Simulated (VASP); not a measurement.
Input of a VASP 6.6.1 run:

INCAR

```
PREC     = Accurate       # precision mode
ENCUT    = 520            # plane-wave cutoff, eV
EDIFF    = 1E-8           # SCF threshold, eV
ISMEAR   = -1             # smearing method
SIGMA    = 0.03           # smearing width, eV
LREAL    = False          # projectors in reciprocal space
LASPH    = True           # aspherical terms in the spheres
NELM     = 60             # most SCF steps
ALGO     = Normal         # electronic algorithm
ISIF     = 2              # what is computed and relaxed
LWAVE    = False          # write WAVECAR
LCHARG   = False          # write CHGCAR
GGA      = PS             # functional
LEFG     = True         
NBANDS   = 19             # bands
```

The input KPOINTS:

```
regular mesh
0
Gamma
  13 13 7
```

The input POSCAR:

```
TiTe2
1.0
    3.7770008876      0.0000000000      0.0000000000
   -1.8885004438      3.2709787188      0.0000000000
    0.0000000000      0.0000000000      6.4330200000
Ti Te
1 2
Direct
    0.0000000000      0.0000000000      0.0000000000
    0.6666666667      0.3333333333      0.2628000000
    0.3333333333      0.6666666667      0.7372000000
```

Potentials or basis: VASP PAW PBE potentials, release 64 (Ti_sv, Te).

The run is started by

```console
$ cat potpaw_PBE.64/Ti_sv/POTCAR potpaw_PBE.64/Te/POTCAR > POTCAR
$ mpirun -np 1 vasp_std > vasp.out
```

(1) Predict the pressure.

(2) What does it give for the largest force?

(3) Predict the band gap on the k mesh.

Results:

(1) -1.5 GPa.

(2) 0.034 eV/Å.

(3) zero (bands 12 and 13 overlap by 0.65 eV).

Caveat: the cell differs from its parent crystal (zz strain of -1 %); without QUAD_EFG the Cq values of the log hold for a quadrupole moment of 1 mb, not for the nuclei; the PAW data sets were made with another functional, which shifts forces and pressure a little; spin-orbit coupling is left out, which moves the levels of the heavy elements; this functional lacks dispersion, which binds layers or chains, so the pressure and a relaxed spacing across them are unreliable.

The VASP run behind this (3 atoms in its input) needed 2.8 min of wall time on one MPI rank of Intel Xeon Platinum 8488C (Sapphire Rapids). The host was shared with other jobs, which can slow a run.
